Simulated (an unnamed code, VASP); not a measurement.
**Li: VASP beside the unnamed code**

INCAR

```
SYSTEM = Li
PREC = Accurate
ENCUT = 600
EDIFF = 1E-7
ISMEAR = 0
SIGMA = 0.1
LREAL = .False.
LASPH = .True.
NELM = 100
ALGO = Fast
ISIF = 3
LWAVE = .False.
LCHARG = .False.
GGA = PE
IBRION = 2
NSW = 80
EDIFFG = -0.01
```

Contents of KPOINTS:

```
regular mesh
0
Gamma
  15 15 4
  0 0 0
```

POSCAR

```
Li
1.0
    3.0582355250      0.0000000000      0.0000000000
   -1.5291177625      2.6485096554      0.0000000000
    0.0000000000      0.0000000000     10.0280565388
Li
4
Direct
    0.0000000000      0.0000000000      0.0000000000
    0.3333333333      0.6666666667      0.2500000000
    0.0000000000      0.0000000000      0.5000000000
    0.6666666667      0.3333333333      0.7500000000
```

Input for the unnamed code:

```yaml
crystal:
  lattice:
    - [3.058235525, 0.0, 0.0]
    - [-1.5291177625, 2.6485096554, 0.0]
    - [0.0, 0.0, 10.0280565388]
  atoms:
    - { symbol: Li, position: [0.0, 0.0, 0.0] }
    - { symbol: Li, position: [0.3333333333, 0.6666666667, 0.25] }
    - { symbol: Li, position: [0.0, 0.0, 0.5] }
    - { symbol: Li, position: [0.6666666667, 0.3333333333, 0.75] }
basis:
  ecutwfc: 420
kpoints:
  mp_grid: { grid: [15, 15, 4] }
hamiltonian:
  xc: pbe
scf:
  occupations: { method: gaussian, width: 0.1 }
output:
  forces: true
  stress: true
  eigenvalues: true
relax:
  adjacent_minimum: "off"
  f_tol: 0.01
  max_steps: 60
  cell: { stress_tol: 0.1 }
```

Alike in both runs: task relaxation of cell and atoms; functional PBE; k mesh 15 × 15 × 4; occupations gaussian, width 0.1 eV; no spin polarisation.

|  | VASP | unnamed code |
| --- | --- | --- |
| version | VASP 6.6.1 | unnamed code |
| potentials or method | VASP PAW PBE potentials, release 64 (Li_sv) | scalar-relativistic, plane waves, PAW |
| plane-wave cutoff (eV) | 600 | 420 |
| valence electrons in the cell | 12 | 12 |

|  | VASP | unnamed code | unnamed code less VASP |
| --- | --- | --- | --- |
| gap on the k mesh at the Fermi level, each at its own relaxed structure (eV) | none | none | - |
| relaxed volume (Å³/atom) | 20.05 | 20.31 | +0.255 |
| relaxed length of the cell vector where the two differ most in proportion (Å) | 3.045 | 3.058 | +0.0130 |

A gap of «none» marks a metal or a gap that the smearing closes.

Noted on VASP's run: the cutoff is under 1.25 times that of the potentials, so the pressure is a little rough.

Cost of the runs:

- unnamed code: 7 s of wall time on 1 thread of an Arm Neoverse V2, started by `dft run input.yaml --threads 1 --pin off --max-ram 2560MiB --backend cpu --events-out ev --progress --plain --runs-dir out`.

Each time is that of a single run on a shared host, so it is rough. The unnamed code's time covers its whole relaxation, of 2 steps. The unnamed code was a development build. These times show the scale of the cost.
